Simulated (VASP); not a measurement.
## HfO2: single point with PBE

Crystal: HfO2.

```
CELL_PARAMETERS angstrom
-3.60430 0.00000 0.00000
0.00000 -3.60430 0.00000
0.00000 0.00000 13.52793
ATOMIC_POSITIONS crystal
Hf 0.50000 0.50000 0.15697
Hf 0.50000 0.50000 0.54609
Hf 0.00000 0.00000 0.35153
Hf 0.00000 0.00000 0.74065
O 0.00000 0.50000 0.23217
O 0.00000 0.50000 0.62129
O 0.50000 0.00000 0.27633
O 0.50000 0.00000 0.66545
O 0.50000 0.00000 0.08177
O 0.50000 0.00000 0.47089
O 0.00000 0.50000 0.03761
O 0.00000 0.50000 0.42673
```

This cell differs from its parent crystal: the distance across one plane changed.

```json
{
 "Program": "VASP 6.6.1",
 "Task": "single point",
 "Functional": "PBE",
 "Potentials or basis": "VASP PAW PBE potentials, release 64 (Hf_pv, O)",
 "Cutoff": "520 eV",
 "k mesh": "6 × 6 × 2",
 "Occupations": "gaussian, width 0.05 eV",
 "Spin": "no spin polarisation"
}
```

| Item | Value |
| --- | --- |
| Pressure | -6.3 GPa |
| Largest force | 2.365 eV/Å |
| Band gap on the k mesh | zero (bands 44 and 45 overlap by 0.74 eV) |

Forces on the atoms (eV/Å):
```
Hf   0.000  0.000 -2.365
Hf   0.000  0.000 -1.879
Hf   0.000  0.000 -2.102
Hf   0.000  0.000 -1.490
O    0.000  0.000  1.099
O    0.000  0.000  1.085
O    0.000  0.000  1.076
O    0.000  0.000  1.428
O    0.000  0.000  0.005
O    0.000  0.000  1.047
O    0.000  0.000  1.052
O    0.000  0.000  1.044
```

Stress tensor (GPa, compression positive):
```
-5.52  0.00  0.00
 0.00 -6.98  0.00
 0.00  0.00 -6.53
```

Levels at points of the mesh, in eV from the Fermi level:
```csv
k point,band 40,band 41,band 42,band 43,band 44,band 45,band 46,band 47,band 48,band 49
"(0.00, 0.00, 0.00)",-1.57,-1.17,-1.02,-0.56,0.13,0.31,0.54,1.85,2.47,2.62
"(0.50, 0.00, 0.00)",-1.74,-1.62,-0.52,-0.50,-0.33,-0.15,0.17,1.02,2.12,2.28
"(0.00, 0.50, 0.00)",-1.60,-1.37,-0.83,-0.52,-0.30,0.03,1.13,1.34,2.54,2.78
"(0.50, 0.50, 0.00)",-1.58,-0.87,-0.78,-0.30,0.55,0.69,0.70,0.94,1.84,3.07
"(0.00, 0.00, 0.50)",-1.58,-1.18,-1.02,-0.41,0.13,0.31,0.51,1.85,2.47,2.62
"(0.50, 0.00, 0.50)",-1.75,-1.62,-0.53,-0.52,-0.32,-0.15,0.18,1.02,2.13,2.28
"(0.00, 0.50, 0.50)",-1.60,-1.37,-0.83,-0.51,-0.30,0.02,1.13,1.34,2.54,2.78
"(0.50, 0.50, 0.50)",-1.58,-0.87,-0.78,-0.30,0.55,0.69,0.70,0.94,1.84,3.07
```

It took 8.3 min on 1 thread of Intel(R) Xeon(R) Platinum 8488C (Sapphire Rapids), on a shared host, peak memory 0.4 GiB.

Caveat: the cell differs from its parent crystal (the distance across one plane changed); the cell stands under tension; spin-orbit coupling is left out, which moves the levels of the heavy elements; forces of over 1 eV/Å act on the atoms, so gaps and moduli don't describe the material at rest.
